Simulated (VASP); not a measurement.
# BaTiO3 (P1) in VASP: further runs, part 2 of 2

VASP 6.6.1.

### Step 4. Single point, LDA+U

The input, INCAR:

```
SYSTEM = BaTiO3
ALGO = Normal
EDIFF = 1E-6
ENCUT = 600
GGA_COMPAT = .FALSE.
ISIF = 2
ISMEAR = -1
KPAR = 4
LASPH = .TRUE.
LCHARG = .FALSE.
LDAU = .TRUE.
LDAUJ = 0 0 0
LDAUL = -1 2 -1
LDAUPRINT = 1
LDAUTYPE = 2
LDAUU = 0 5 0
LMAXMIX = 4
LREAL = .FALSE.
LWAVE = .FALSE.
NBANDS = 51
NELM = 200
PREC = Accurate
SIGMA = 0.05
```

The input, KPOINTS:

```
k-points
0
G
  6 6 6
  0 0 0
```

The input, POSCAR:

```
BaTiO3
1.0
    2.8276681600     -4.8976649200      0.0000000000
    5.6553363200      0.0000000000      0.0000000000
    2.8276681600     -1.6325549700      4.6354632200
Ba Ti O
2 2 6
Direct
    0.9177924700      0.9677509100      0.9738373600
    0.5774295100      0.6545572300      0.3489314600
    0.8554444300      0.7046525900      0.7824091600
    0.2254501000      0.1942032400      0.3459340700
    0.1078378300      0.4659246800      0.9425172400
    0.5268240400      0.0623520400      0.3607577300
    0.6266454800      0.3989537400      0.0195656800
    0.8613690900      0.0487807000      0.5609802200
    0.5045799500      0.9888950700      0.0529161400
    0.8179271000      0.5352298000      0.5482509300
```

Potentials or basis: VASP PAW LDA potentials, release 64 (Ba_sv, Ti_sv, O).

Launch:

```sh
> cat potpaw_LDA.64/Ba_sv/POTCAR potpaw_LDA.64/Ti_sv/POTCAR potpaw_LDA.64/O/POTCAR > POTCAR
> mpirun -np 4 vasp_std > vasp.out
```

OUTCAR:

```text
SYSTEM = BaTiO3
   EDIFF = 1E-6
   ENCUT = 600
   ISIF = 2
   ISMEAR = -1
   LASPH = .TRUE.
   LREAL = .FALSE.
   NELM = 200
   PREC = Accurate

 ion  position               nearest neighbor table
   1  0.918  0.968  0.974-   9 2.10   7 2.22   6 2.27   8 2.31   3 2.46   5 2.55   2 2.63  10 2.87
                            10 2.92   4 2.97   4 3.30   3 3.62   4 3.67   2 4.01   2 4.12   2 4.37
   2  0.577  0.655  0.349-   9 1.82  10 1.85   6 2.21   1 2.63   4 2.68   3 2.71   7 2.73   5 2.79
                             8 2.84   5 3.14   4 3.26   3 3.51   3 3.69   1 4.01   1 4.12   1 4.37
   3  0.855  0.705  0.782-   5 1.68   8 1.72  10 2.12   7 2.16   9 2.26   1 2.46   2 2.71   2 3.51
                             1 3.62   2 3.69
   4  0.225  0.194  0.346-   6 1.51   9 2.02   8 2.14   5 2.24  10 2.34   2 2.68   1 2.97   2 3.26
                             1 3.30   1 3.67
   5  0.108  0.466  0.943-   3 1.68   4 2.24   1 2.55   2 2.79   2 3.14
   6  0.527  0.062  0.361-   4 1.51   2 2.21   1 2.27
   7  0.627  0.399  0.020-   3 2.16   1 2.22   2 2.73
   8  0.861  0.049  0.561-   3 1.72   4 2.14   1 2.31   2 2.84
   9  0.505  0.989  0.053-   2 1.82   4 2.02   1 2.10   3 2.26
  10  0.818  0.535  0.548-   2 1.85   3 2.12   4 2.34   1 2.87   1 2.92

[... 1571 lines left out ...]
     51      10.2513      0.00000

 [... further k-points ...]

------------------------ aborting loop because EDIFF is reached ----------------------------------------

  FORCE on cell =-STRESS in cart. coord.  units (eV):
  Direction    XX          YY          ZZ          XY          YZ          ZX
  --------------------------------------------------------------------------------------
  -------------------------------------------------------------------------------------
  Total       52.4288721     62.6137986     56.6104146     -2.2826355    -21.8673033     -8.4382979
  in kB      654.2450591    781.3398742    706.4253442    -28.4843619   -272.8758903   -105.2991318
  external PRESSURE =     714.0034258 kB  Pullay stress =       0.0000000 kB

 VOLUME and BASIS-vectors are now :
 -----------------------------------------------------------------------------
  energy-cutoff  :      600.00
  volume of cell :      128.39
      direct lattice vectors                 reciprocal lattice vectors
     2.827668160 -4.897664920  0.000000000     0.000000000 -0.204178933 -0.071909390
     5.655336320  0.000000000  0.000000000     0.176824143  0.102089467 -0.071909390
     2.827668160 -1.632554970  4.635463220     0.000000000  0.000000000  0.215728171

 POSITION                                       TOTAL-FORCE (eV/Angst)
 -----------------------------------------------------------------------------------
     10.82186     -6.08488      4.51419        11.073950    -11.226293     -1.506007
      6.32118     -3.39771      1.61746       -21.873389      4.393125     12.339909
      8.61635     -5.46701      3.62683       -10.842548      6.060220     -1.851918
      2.71397     -1.66894      1.60356         2.410485     13.069607     -5.254923
      5.60502     -2.06686      4.36900        -0.553495     -3.719960      1.612843
      2.86241     -3.16916      1.67228         5.251094     -8.896057      8.145245
      4.08349     -3.10104      0.09070         4.719084      2.506337     -0.087031
      4.29780     -5.13453      2.60040         1.905394     -1.000834     -5.360128
      7.16895     -2.55765      0.24529         2.769960     12.756159    -11.881231
      6.89000     -4.90098      2.54140         5.139465    -13.942303      3.843241
 -----------------------------------------------------------------------------------
    total drift:                               -0.000238     -0.000084      0.000196

  FREE ENERGIE OF THE ION-ELECTRON SYSTEM (eV)
  ---------------------------------------------------
  free  energy   TOTEN  =       -53.2658645969 eV

  energy  without entropy=      -53.2657335627  energy(sigma->0) =      -53.26579908
```

OSZICAR:

```text
N       E                     dE             d eps       ncg     rms          rms(c)
DAV:   1     0.113811609682E+04    0.11381E+04   -0.43314E+04 11424   0.188E+03
DAV:   2     0.975951440069E+02   -0.10405E+04   -0.98085E+03 12515   0.526E+02
DAV:   3    -0.693200026215E+02   -0.16692E+03   -0.16166E+03 15974   0.201E+02
[... 11 lines left out ...]
DAV:  15    -0.532656840821E+02    0.33165E-03   -0.15357E-03 17706   0.378E-01    0.127E-01
DAV:  16    -0.532657952776E+02   -0.11120E-03   -0.97715E-04 16456   0.215E-01    0.407E-02
DAV:  17    -0.532658469983E+02   -0.51721E-04   -0.21317E-04 15010   0.863E-02    0.266E-02
DAV:  18    -0.532658596435E+02   -0.12645E-04   -0.21896E-05 15162   0.358E-02    0.116E-02
DAV:  19    -0.532658649740E+02   -0.53304E-05   -0.10600E-05 15042   0.264E-02    0.757E-03
DAV:  20    -0.532658645969E+02    0.37706E-06   -0.37120E-06 12436   0.173E-02
   1 F= -.53265865E+02 E0= -.53265799E+02  d E =-.131034E-03
```

It took 9.1 min on 4 MPI ranks of Oxide Virtual Turin-like, shared host; peak memory 0.77 GiB.

What came out:

| Property | Result |
| --- | --- |
| Free energy | -53.2659 eV |
| Pressure | 71.4 GPa |
| Largest force | 25.495 eV/Å |
| Band gap on the k mesh | 0.68 eV (least direct gap 0.80 eV) |

Forces in eV/Å, atoms in the order of the input:
```
Ba   11.074 -11.226  -1.506
Ba  -21.873   4.393  12.340
Ti  -10.843   6.060  -1.852
Ti    2.410  13.070  -5.255
O    -0.553  -3.720   1.613
O     5.251  -8.896   8.145
O     4.719   2.506  -0.087
O     1.905  -1.001  -5.360
O     2.770  12.756 -11.881
O     5.139 -13.942   3.843
```

Eigenvalues of the final occupation matrices:
```
    site  spin  trace               eigenvalues
site 3 d     1   1.06  0.11 0.15 0.19 0.29 0.31
site 3 d     2   1.06  0.11 0.15 0.19 0.29 0.31
site 4 d     1   1.10  0.07 0.13 0.18 0.25 0.47
site 4 d     2   1.10  0.07 0.13 0.18 0.25 0.47
```

Caveat: atoms lie so close that the PAW spheres overlap strongly, which falsifies energies and pressures; the stress differs along the axes, from 65 to 78 GPa; spin-orbit coupling is left out, which moves the levels of the heavy elements; forces of over 1 eV/Å act on the atoms, so gaps and moduli don't describe the material at rest. A k mesh can miss the band edges.

### Step 5. The runs side by side

```csv
U,gap on the mesh (eV),pressure (GPa),largest force (eV/Å)
Ti d U = 4.0 eV,0.64,70.4,25.44
Ti d U = 3.0 eV,0.57,69.4,25.38
Ti d U = 5.0 eV,0.68,71.4,25.50
```

Alike in all rows: task single point; level LDA+U; potentials or basis VASP PAW LDA potentials, release 64 (Ba_sv, Ti_sv, O); no spin polarisation; cell as given; k mesh 6 × 6 × 6; cutoff (eV) 600; smearing fermi-dirac 0.05 eV.

Caveats: atoms lie so close that the PAW spheres overlap strongly, which falsifies energies and pressures; spin-orbit coupling is left out, which moves the levels of the heavy elements; forces of over 1 eV/Å act on the atoms, so gaps and moduli don't describe the material at rest; the stress differs along the axes, from 65 to 77 GPa (at least some runs); the stress differs along the axes, from 64 to 76 GPa (at least some runs); the stress differs along the axes, from 65 to 78 GPa (at least some runs).

Total energies depend on the potentials used, so only differences within one code and one set of settings carry meaning.
